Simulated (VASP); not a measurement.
# TlCl (Pm-3m) in VASP: further runs

The runs below take TlCl through single point, with PBE+D3(BJ).

All numbers are computed with VASP 6.6.1; they aren't measurements. Logs are shortened: lines on timing, memory, paths and dates and some standing lists are left out, and cuts for length are marked.

### Step 1. The cell of the first run

It takes space group Pm-3m (No. 221, cubic). Conventional cell: a = 3.956 Å, b = 3.956 Å, c = 3.956 Å, α = 90.00°, β = 90.00°, γ = 90.00°. Tl (site symmetry m-3m) has 8 Cl at 3.43 Å and 6 Tl at 3.96 Å within 4.5 Å. Within 4.5 Å of Cl (site symmetry m-3m) lie 8 Tl at 3.43 Å and 6 Cl at 3.96 Å.

### Step 2. Single point, PBE+D3(BJ) (30.97 Å³/atom)

File INCAR:

```
PREC = Accurate
ENCUT = 500
EDIFF = 1E-6
ISMEAR = 0
SIGMA = 0.02
LREAL = F
LASPH = T
NELM = 120
ALGO = Normal
ISIF = 2
LWAVE = F
LCHARG = F
GGA = PE
IVDW = 12
NBANDS = 17
GGA_COMPAT = F
```

File KPOINTS:

```
regular mesh
0
Gamma
  8 8 8
```

File POSCAR:

```
TlCl
1.0
    3.9564711299      0.0000000000      0.0000000000
    0.0000000000      3.9564711299      0.0000000000
    0.0000000000      0.0000000000      3.9564711299
Tl Cl
1 1
Direct
    0.0000000000      0.0000000000      0.0000000000
    0.5000000000      0.5000000000      0.5000000000
```

Potentials or basis: VASP PAW PBE potentials, release 64 (Tl_d, Cl).

Command:

```sh
$ cat potpaw_PBE.64/Tl_d/POTCAR potpaw_PBE.64/Cl/POTCAR > POTCAR
$ mpirun -np 1 vasp_std > vasp.out
```

OUTCAR:

```text
PREC = Accurate
   ENCUT = 500
   EDIFF = 1E-6
   ISMEAR = 0
   LREAL = F
   LASPH = T
   NELM = 120
   ISIF = 2
   GGA = PE
   IVDW = 12
 IVDW          = 12

 ion  position               nearest neighbor table
   1  0.000  0.000  0.000-
   2  0.500  0.500  0.500-

  LATTYP: Found a simple cubic cell.
 ALAT       =     3.9564711299

  Lattice vectors:

 A1 = (   3.9564711299,   0.0000000000,   0.0000000000)
 A2 = (   0.0000000000,   3.9564711299,   0.0000000000)
 A3 = (   0.0000000000,   0.0000000000,   3.9564711299)

Analysis of symmetry for initial positions (statically):
=====================================================================
 Subroutine PRICEL returns:
 Original cell was already a primitive cell.

 Routine SETGRP: Setting up the symmetry group for a
 simple cubic supercell.

 Subroutine GETGRP returns: Found 48 space group operations
 (whereof 48 operations were pure point group operations)
 out of a pool of 48 trial point group operations.

The static configuration has the point symmetry O_h .

Analysis of symmetry for dynamics (positions and initial velocities):
=====================================================================
 Subroutine PRICEL returns:
 Original cell was already a primitive cell.

 Routine SETGRP: Setting up the symmetry group for a
 simple cubic supercell.

 Subroutine GETGRP returns: Found 48 space group operations
 (whereof 48 operations were pure point group operations)
 out of a pool of 48 trial point group operations.

The dynamic configuration has the point symmetry O_h .

 Subroutine INISYM returns: Found 48 space group operations
 (whereof 48 operations are pure point group operations),
 and found     1 'primitive' translations

----------------------------------------------------------------------------------------

                                     Primitive cell

  volume of cell :      61.9333

  direct lattice vectors                    reciprocal lattice vectors
     3.956471130  0.000000000  0.000000000     0.252750486  0.000000000  0.000000000
     0.000000000  3.956471130  0.000000000     0.000000000  0.252750486  0.000000000
     0.000000000  0.000000000  3.956471130     0.000000000  0.000000000  0.252750486

  length of vectors
     3.956471130  3.956471130  3.956471130     0.252750486  0.252750486  0.252750486

  position of ions in fractional coordinates (direct lattice)
     0.000000000  0.000000000  0.000000000
     0.500000000  0.500000000  0.500000000

  ion indices of the primitive-cell ions
   primitive index   ion index
                 1           1
                 2           2

----------------------------------------------------------------------------------------

 KPOINTS: regular mesh

Automatic generation of k-mesh.
 Grid dimensions read from file:
 generate k-points for:    8    8    8

 Generating k-lattice:

  Cartesian coordinates                     Fractional coordinates (reciprocal lattice)
     0.031593811  0.000000000  0.000000000     0.125000000  0.000000000  0.000000000
     0.000000000  0.031593811  0.000000000     0.000000000  0.125000000  0.000000000
     0.000000000  0.000000000  0.031593811     0.000000000  0.000000000  0.125000000

  Length of vectors
     0.031593811  0.031593811  0.031593811

  Shift w.r.t. Gamma in fractional coordinates (k-lattice)
     0.000000000  0.000000000  0.000000000

 Subroutine IBZKPT returns following result:
 ===========================================

 Found     35 irreducible k-points:

 Following reciprocal coordinates:
            Coordinates               Weight
  0.000000  0.000000  0.000000      1.000000
  0.125000  0.000000  0.000000      6.000000
  0.250000  0.000000  0.000000      6.000000
  0.375000  0.000000  0.000000      6.000000
  0.500000  0.000000  0.000000      3.000000
  0.125000  0.125000  0.000000     12.000000
[... 16 lines left out ...]
  0.375000  0.375000  0.125000     24.000000
  0.500000  0.375000  0.125000     24.000000
 [... further k-points ...]
   k-points           NKPTS =     35   k-points in BZ     NKDIM =     35   number of bands    NBANDS=     17
   number of dos      NEDOS =    301   number of ions     NIONS =      2
   total plane-waves  NPLWV =  27000
   dimension x,y,z NGX =    30 NGY =   30 NGZ =   30
   dimension x,y,z NGXF=    60 NGYF=   60 NGZF=   60
   ions per type =               1   1
   NGX,Y,Z   is equivalent  to a cutoff of  12.61, 12.61, 12.61 a.u.
   NGXF,Y,Z  is equivalent  to a cutoff of  25.21, 25.21, 25.21 a.u.
 SYSTEM =  unknown system
   PREC   = accura    normal or accurate (medium, high low for compatibility)
   ISTART =      0    job   : 0-new  1-cont  2-samecut
   ICHARG =      2    charge: 1-file 2-atom 10-const
   ISPIN  =      1    spin polarized calculation?
   LNONCOLLINEAR =      F non collinear calculations
   LSORBIT =      F    spin-orbit coupling
   LASPH  =      T    aspherical Exc in radial PAW
   ENCUT  =  500.0 eV  36.75 Ry    6.06 a.u.   7.21  7.21  7.21*2*pi/ulx,y,z
   NELM   =    120;   NELMIN=  2; NELMDL= -5     # of ELM steps
   EDIFF  = 0.1E-05   stopping-criterion for ELM
   LREAL  =      F    real-space projection
   EDIFFG = 0.1E-04   stopping-criterion for IOM
   NSW    =      0    number of steps for IOM
   IBRION =     -1    ionic relax: 0-MD 1-quasi-New 2-CG
   NFREE  =      0    steps in history (QN), initial steepest desc. (CG)
   ISIF   =      2    stress and relaxation
   ISYM   =      2    0-nonsym 1-usesym 2-fastsym
   POTIM  = 0.5000    time-step for ionic-motion
   TEBEG  =    0.0;   TEEND  =   0.0 temperature during run
   PSTRESS=    0.0 pullay stress
   NELECT =      20.0000    total number of electrons
   NUPDOWN=      -1.0000    fix difference up-down
   EMIN   =  10.00;   EMAX   =-10.00  energy-range for DOS
   EFERMI =   0.00;   METHOD = LEGACY
   ISMEAR =     0;   SIGMA  =   0.02  broadening in eV -4-tet -1-fermi 0-gaus
   EFERMI_NEDOS =   21; number of points for ismear=-14 and -15
   IALGO  =     38    algorithm
   IMIX   =      4    mixing-type and parameters
     AMIX     =   0.40;   BMIX     =  1.00
     AMIX_MAG =   1.60;   BMIX_MAG =  1.00
  volume/ion in A,a.u.               =      30.97       208.97
  Fermi-wavevector in a.u.,A,eV,Ry     =   1.123165  2.122474 17.163739  1.261499
  Thomas-Fermi vector in A             =   2.259829
   LORBIT       =      0    0 simple, 1 ext, 2 COOP (PROOUT), +10 PAW based schemes
   GGA     = PE    functional components
   LHFCALC =     F    Hartree Fock is set to
   AEXX    =    0.0000 exact exchange contribution
   IVDW    =    12    specifies the selected vdW correction
   LEPSILON=     F    determine dielectric tensor
   LRPA    =     F    only Hartree local field effects (RPA)
 non-spin polarized calculation
 Gauss-broadening in eV      SIGMA  =   0.02
  energy-cutoff  :      500.00
  volume of cell :       61.93
 maximum number of plane-waves:      1600
 NGX is ok and might be reduce to    30

 number of electron      19.9999997 magnetization

 Free energy of the ion-electron system (eV)
  ---------------------------------------------------
  ext. energy  EPLUGINS =         0.00000000
  ---------------------------------------------------
  free energy    TOTEN  =        -6.00835710 eV

  energy without entropy =       -6.00835710  energy(sigma->0) =       -6.00835710

 E-fermi :   1.8670     XC(G=0):  -8.6852

 val. band max:        1.7196194078   @ k =   0.5000   0.0000   0.0000
 cond. band min:       4.0160548925   @ k =   0.5000   0.0000   0.0000
 fundamental gap:      2.2964354847
 Fermi energy:         1.8669559285

 k-point     1 :       0.0000    0.0000    0.0000
  band No.  band energies     occupation
      1     -11.5169      2.00000
      2      -8.0602      2.00000
      3      -8.0602      2.00000
      4      -7.8731      2.00000
      5      -7.8731      2.00000
      6      -7.8731      2.00000
[... 9 lines left out ...]
     16      13.3083      0.00000
     17      15.8519      0.00000

 k-point     2 :       0.1250    0.0000    0.0000
  band No.  band energies     occupation
      1     -11.4912      2.00000
      2      -8.0588      2.00000
      3      -8.0402      2.00000
      4      -7.8815      2.00000
      5      -7.8815      2.00000
      6      -7.8723      2.00000
[... 9 lines left out ...]
     16      14.1292      0.00000
     17      15.6529      0.00000

 k-point     3 :       0.2500    0.0000    0.0000
  band No.  band energies     occupation
      1     -11.4274      2.00000
      2      -8.0553      2.00000
      3      -7.9927      2.00000
      4      -7.9017      2.00000
      5      -7.9017      2.00000
      6      -7.8705      2.00000
[... 9 lines left out ...]
     16      14.7606      0.00000
     17      15.6274      0.00000

 k-point     4 :       0.3750    0.0000    0.0000
  band No.  band energies     occupation
      1     -11.3614      2.00000
      2      -8.0519      2.00000
      3      -7.9466      2.00000
      4      -7.9217      2.00000
      5      -7.9217      2.00000
      6      -7.8686      2.00000
[... 9 lines left out ...]
     16      13.7539      0.00000
     17      15.8989      0.00000
[... 343 lines left out ...]
      1     -11.2761      2.00000
      2      -7.9878      2.00000
      3      -7.9437      2.00000
      4      -7.9039      2.00000
      5      -7.9025      2.00000
      6      -7.8830      2.00000
[... 9 lines left out ...]
     16      13.4879      0.00000
     17      15.4836      0.00000

 k-point    23 :       0.3750    0.3750    0.1250
  band No.  band energies     occupation
      1     -11.2591      2.00000
      2      -7.9731      2.00000
      3      -7.9342      2.00000
      4      -7.9215      2.00000
      5      -7.9005      2.00000
      6      -7.8641      2.00000
[... 9 lines left out ...]
     16      13.3396      0.00000
     17      14.6932      0.00000

 k-point    24 :       0.5000    0.3750    0.1250
  band No.  band energies     occupation
      1     -11.2438      2.00000
      2      -7.9682      2.00000
      3      -7.9368      2.00000
      4      -7.9205      2.00000
      5      -7.9052      2.00000
      6      -7.8455      2.00000
[... 9 lines left out ...]
     16      13.2440      0.00000
     17      14.9849      0.00000

 [... further k-points ...]

------------------------ aborting loop because EDIFF is reached ----------------------------------------

 Edisp (eV)   -0.52999

 E8    (eV) :    -0.2457

  FORCE on cell =-STRESS in cart. coord.  units (eV):
  Direction    XX          YY          ZZ          XY          YZ          ZX
  --------------------------------------------------------------------------------------
  -------------------------------------------------------------------------------------
  Total      -0.64179    -0.64179    -0.64179     0.00000     0.00000     0.00000
  in kB     -16.60270   -16.60270   -16.60270     0.00000     0.00000     0.00000
  external pressure =      -16.60 kB  Pullay stress =        0.00 kB

 VOLUME and BASIS-vectors are now :
 -----------------------------------------------------------------------------
  energy-cutoff  :      500.00
  volume of cell :       61.93
      direct lattice vectors                 reciprocal lattice vectors
     3.956471130  0.000000000  0.000000000     0.252750486  0.000000000  0.000000000
     0.000000000  3.956471130  0.000000000     0.000000000  0.252750486  0.000000000
     0.000000000  0.000000000  3.956471130     0.000000000  0.000000000  0.252750486

 POSITION                                       TOTAL-FORCE (eV/Angst)
 -----------------------------------------------------------------------------------
      0.00000      0.00000      0.00000         0.000000      0.000000      0.000000
      1.97824      1.97824      1.97824         0.000000      0.000000      0.000000
 -----------------------------------------------------------------------------------
    total drift:                                0.000000      0.000000     -0.000000

  FREE ENERGIE OF THE ION-ELECTRON SYSTEM (eV)
  ---------------------------------------------------
  free  energy   TOTEN  =        -6.5383500831 eV

  energy  without entropy=       -6.5383500831  energy(sigma->0) =       -6.53835008
```

Wall time 18 s (1 thread of Intel Xeon Platinum 8488C (Sapphire Rapids), shared host); peak memory 0.19 GiB.

What came out:

```yaml
Free_energy: -6.5384 eV
Pressure: -1.7 GPa
Band_gap_on_the_k_mesh: 2.30 eV
Dispersion_energy_per_atom: -0.265 eV
```

Caveat: spin-orbit coupling is left out, which moves the levels of the heavy elements.

### Step 3. Single point, PBE+D3(BJ) (31.87 Å³/atom)

This run uses another cell than the first one, of 31.87 Å³/atom.

File INCAR:

```
SYSTEM = TlCl
PREC = Accurate
ENCUT = 500
EDIFF = 1E-6
ISMEAR = 0
SIGMA = 0.02
LREAL = .False.
LASPH = .True.
NELM = 120
ALGO = Normal
ISIF = 2
LWAVE = .False.
LCHARG = .False.
GGA = PE
IVDW = 12
NBANDS = 17
GGA_COMPAT = .False.
```

File KPOINTS:

```
Automatic mesh
0
Gamma
  8 8 8
  0 0 0
```

File POSCAR:

```
TlCl
1.0
    3.9945164554      0.0000000000      0.0000000000
    0.0000000000      3.9945164554      0.0000000000
    0.0000000000      0.0000000000      3.9945164554
Tl Cl
1 1
Direct
    0.0000000000      0.0000000000      0.0000000000
    0.5000000000      0.5000000000      0.5000000000
```

Potentials or basis: VASP PAW PBE potentials, release 64 (Tl_d, Cl).

Command:

```sh
$ cat potpaw_PBE.64/Tl_d/POTCAR potpaw_PBE.64/Cl/POTCAR > POTCAR
$ mpirun -np 1 vasp_std > vasp.out
```

Run time: 18 s. Hardware: 1 thread of Intel Xeon Platinum 8488C (Sapphire Rapids), shared host; peak memory 0.19 GiB.

The run converged. Its results:

| Property | Result |
| --- | --- |
| Free energy | -6.5217 eV |
| Pressure | -1.1 GPa |
| Band gap on the k mesh | 2.35 eV |
| Dispersion energy per atom | -0.263 eV |

Levels at points of the mesh, in eV from the valence-band top:
| k point | band 7 | band 8 | band 9 | band 10 | band 11 | band 12 | band 13 | band 14 |
| --- | --- | --- | --- | --- | --- | --- | --- | --- |
| (0.00, 0.00, 0.00) | -4.30 | -1.00 | -1.00 | -1.00 | 7.35 | 7.35 | 7.35 | 8.10 |
| (0.50, 0.00, 0.00) | -4.79 | -0.67 | -0.67 | 0.00 | 2.35 | 6.49 | 6.49 | 9.20 |
| (0.50, 0.50, 0.00) | -3.23 | -2.20 | -2.20 | -0.62 | 4.77 | 4.77 | 7.94 | 8.45 |
| (0.50, 0.50, 0.50) | -2.32 | -1.44 | -1.44 | -1.44 | 2.94 | 2.94 | 2.94 | 12.21 |

Caveat: spin-orbit coupling is left out, which moves the levels of the heavy elements. As with any semilocal functional, this PBE gap is likely too small.

### Step 4. Single point, PBE+D3(BJ) (33.07 Å³/atom)

This run uses another cell than the first one, of 33.07 Å³/atom.

File INCAR:

```
PREC     = Accurate       # precision mode
ENCUT    = 500            # plane-wave cutoff, eV
EDIFF    = 1E-6           # SCF threshold, eV
ISMEAR   = 0              # smearing method
SIGMA    = 0.02           # smearing width, eV
LREAL    = False          # projectors in reciprocal space
LASPH    = True           # aspherical terms in the spheres
NELM     = 120            # most SCF steps
ALGO     = Normal         # electronic algorithm
ISIF     = 2              # what is computed and relaxed
LWAVE    = False          # write WAVECAR
LCHARG   = False          # write CHGCAR
GGA      = PE             # functional
IVDW     = 12             # dispersion correction
NBANDS   = 17             # bands
GGA_COMPAT= False
```

File KPOINTS:

```
Automatic mesh
0
Gamma
  8 8 8
```

File POSCAR:

```
TlCl
1.0
    4.0441428522      0.0000000000      0.0000000000
    0.0000000000      4.0441428522      0.0000000000
    0.0000000000      0.0000000000      4.0441428522
Tl Cl
1 1
Direct
    0.0000000000      0.0000000000      0.0000000000
    0.5000000000      0.5000000000      0.5000000000
```

Command:

```sh
$ cat potpaw_PBE.64/Tl_d/POTCAR potpaw_PBE.64/Cl/POTCAR > POTCAR
$ mpirun -np 1 vasp_std > vasp.out
```

It took 18 s on 1 thread of Intel Xeon Platinum 8488C (Sapphire Rapids), shared host; peak memory 0.19 GiB.

The run converged. Its results:

| Item | Value |
| --- | --- |
| Free energy | -6.5237 eV |
| Pressure | 1.2 GPa |
| Band gap on the k mesh | 2.42 eV |
| Dispersion energy per atom | -0.276 eV |

Levels at points of the mesh, in eV from the valence-band top:
```tsv
k point	band 6	band 7	band 8	band 9	band 10	band 11	band 12	band 13	band 14	band 15
(0.00, 0.00, 0.00)	-9.57	-4.24	-0.87	-0.87	-0.87	7.21	7.21	7.21	8.15	8.15
(0.50, 0.00, 0.00)	-9.57	-4.63	-0.56	-0.56	0.00	2.42	6.44	6.44	9.29	11.16
(0.50, 0.50, 0.00)	-9.54	-3.22	-1.99	-1.99	-0.51	4.72	4.72	7.77	8.43	10.97
(0.50, 0.50, 0.50)	-9.53	-2.38	-1.29	-1.29	-1.29	3.03	3.03	3.03	12.02	12.02
```

Caveat: spin-orbit coupling is left out, which moves the levels of the heavy elements. A k mesh can miss the band edges.

### Step 5. The runs side by side

| cell | gap on the mesh (eV) | pressure (GPa) |
| --- | --- | --- |
| a = 3.956 Å, 2 atoms | 2.30 | -1.7 |
| a = 3.995 Å, 2 atoms | 2.35 | -1.1 |
| a = 4.044 Å, 2 atoms | 2.42 | 1.2 |

Alike in all rows: task single point; level PBE+D3(BJ); potentials or basis VASP PAW PBE potentials, release 64 (Tl_d, Cl); no spin polarisation; k mesh 8 × 8 × 8; cutoff (eV) 500; smearing gaussian 0.02 eV.

Caveats: spin-orbit coupling is left out, which moves the levels of the heavy elements.

Total energies depend on the potentials used, so only differences within one code and one set of settings carry meaning.
